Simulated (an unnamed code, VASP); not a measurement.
# Rh in VASP and in the unnamed code

The input POSCAR:

```
Rh
1.0
    0.0000000000      1.9395810000      1.9015500000
    1.9015500000      0.0000000000      1.9015500000
    1.9015500000      1.9395810000      0.0000000000
Rh
1
Direct
    0.0000000000      0.0000000000      0.0000000000
```

Contents of INCAR.step1:

```
SYSTEM = Rh
  PREC = Accurate
  ENCUT = 520
  ISMEAR = 0
  SIGMA = 0.15
  LREAL = .FALSE.
  LASPH = .TRUE.
  NELM = 60
  NBANDS = 14
  GGA = PE
  ALGO = Normal
  EDIFF = 1E-4
  LWAVE = .TRUE.
  LCHARG = .FALSE.
```

INCAR.step2

```
SYSTEM = Rh
  PREC = Accurate
  ENCUT = 520
  EDIFF = 1E-6
  ISMEAR = 0
  SIGMA = 0.15
  LREAL = .FALSE.
  LASPH = .TRUE.
  NELM = 60
  ALGO = Normal
  ISIF = 2
  LWAVE = .FALSE.
  LCHARG = .TRUE.
  METAGGA = R2SCAN
  LMIXTAU = .TRUE.
  LELF = .TRUE.
  LVHAR = .TRUE.
  NBANDS = 14
  ISTART = 1
```

File KPOINTS:

```
Automatic mesh
0
G
  22 22 22
  0 0 0
```

Input for the unnamed code:

```yaml
crystal:
  lattice:
    - [0.0, 1.939581, 1.90155]
    - [1.90155, 0.0, 1.90155]
    - [1.90155, 1.939581, 0.0]
  atoms:
    - { symbol: Rh, position: [0.0, 0.0, 0.0] }
basis:
  ecutwfc: 500
kpoints:
  mp_grid: { grid: [22, 22, 22] }
hamiltonian:
  xc: r2scan
scf:
  occupations: { method: gaussian, width: 0.15 }
output:
  forces: true
  stress: true
  eigenvalues: true
```

Change from the starting cell: strain +0.0200 x Voigt [0, 1, 0, 0, 0, 0], atoms carried along.

Alike in both runs: task single point; functional r2SCAN; k mesh 22 × 22 × 22; occupations gaussian, width 0.15 eV; no spin polarisation.

```csv
,VASP,unnamed code
version,VASP 6.6.1,unnamed code
potentials or method,"VASP PAW PBE potentials, release 64 (Rh_pv)","scalar-relativistic, plane waves, PAW"
plane-wave cutoff (eV),520,500
valence electrons in the cell,15,17
```

```tsv
	VASP	unnamed code	unnamed code less VASP
gap on the k mesh at the Fermi level (eV)	none	none	-
pressure (GPa)	-4.7	-5.8	-1.09
traceless stress, the component that is largest in VASP (GPa)	-3.09	-3.08	+0.017
```

VASP's potentials were made for PBE, not for r2SCAN. A gap of «none» marks a metal or a gap that the smearing closes. VASP's potentials hold 15 valence electrons a cell and the unnamed code's 17, so a difference there can come from the potentials and not from the codes.

Time and hardware:

- unnamed code: 19 s of wall time on 1 thread of an Arm Neoverse V1, started by `dft run input.yaml --threads 1 --pin off --max-ram 2560MiB --backend cpu --events-out ev --progress --plain --runs-dir out`.

Each run was timed once on a host shared with other jobs, which can slow it. A run may also have computed things that aren't shown. The unnamed code was a development build.
